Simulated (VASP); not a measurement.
ZnBi:

```xyz
2
Lattice="3.4400 0.0000 0.0000 0.0000 3.4400 0.0000 0.0000 0.0000 4.6440" Properties=species:S:1:pos:R:3 pbc="T T T"
Zn    0.0000    0.0000    0.0000
Bi    1.7200    1.7200    2.3220
```

```yaml
Program: VASP 6.6.1
Task: relaxation of cell and atoms
Functional: LDA
Potentials_or_basis: VASP PAW LDA potentials, release 64 (Zn, Bi_d)
Cutoff: 500 eV
k_mesh: 8 × 8 × 6
Occupations: fermi-dirac, width 0.05 eV
Spin: no spin polarisation
```

At the start: pressure -7.7 GPa; volume 27.48 Å³/atom.

Task: Where does the relaxation end?

Result: Over 11 steps the energy falls by 165.0 meV/atom and the volume is 22.35 Å³/atom (-18.7 %); space group P4/mmm (No. 123, to 0.1 Å) before and after.

Step by step:
```
step  energy change (eV)  largest force (eV/Å)  pressure (GPa)  volume (Å³)
   1              0.0000                0.0000           -7.70        54.96
   2             -0.2679                0.0000            0.86        45.10
   3             -0.2692                0.0000            0.08        45.63
   4             -0.2800                0.0000            0.04        45.49
   5             -0.3010                0.0000            0.34        44.98
   6             -0.3234                0.0000            1.83        43.63
   7             -0.3282                0.0000           -0.01        44.74
   8             -0.3288                0.0000            0.38        44.47
   9             -0.3288                0.0000            0.43        44.44
  10             -0.3297                0.0000            0.26        44.58
  11             -0.3299                0.0000            0.11        44.69
```

Final structure:
```cif
data_structure
_symmetry_space_group_name_H-M 'P 1'
_symmetry_Int_Tables_number 1
_cell_length_a 3.4599
_cell_length_b 3.4599
_cell_length_c 3.7334
_cell_angle_alpha 90.000
_cell_angle_beta 90.000
_cell_angle_gamma 90.000
_cell_volume 44.69
loop_
_atom_site_label
_atom_site_type_symbol
_atom_site_fract_x
_atom_site_fract_y
_atom_site_fract_z
_atom_site_occupancy
Zn1 Zn 0.00000 0.00000 0.00000 1
Bi1 Bi 0.50000 0.50000 0.50000 1
```

Caveat: the volume moved by over 15 % at a fixed basis, so the end points are rough.

The LDA cell relaxation behind this (2 atoms in its input) took 6.5 min of wall time on one MPI rank of AMD EPYC (Zen 4). Launch command: `mpirun -np 1 vasp_std > vasp.out`. The host was shared with other jobs, which can slow a run.
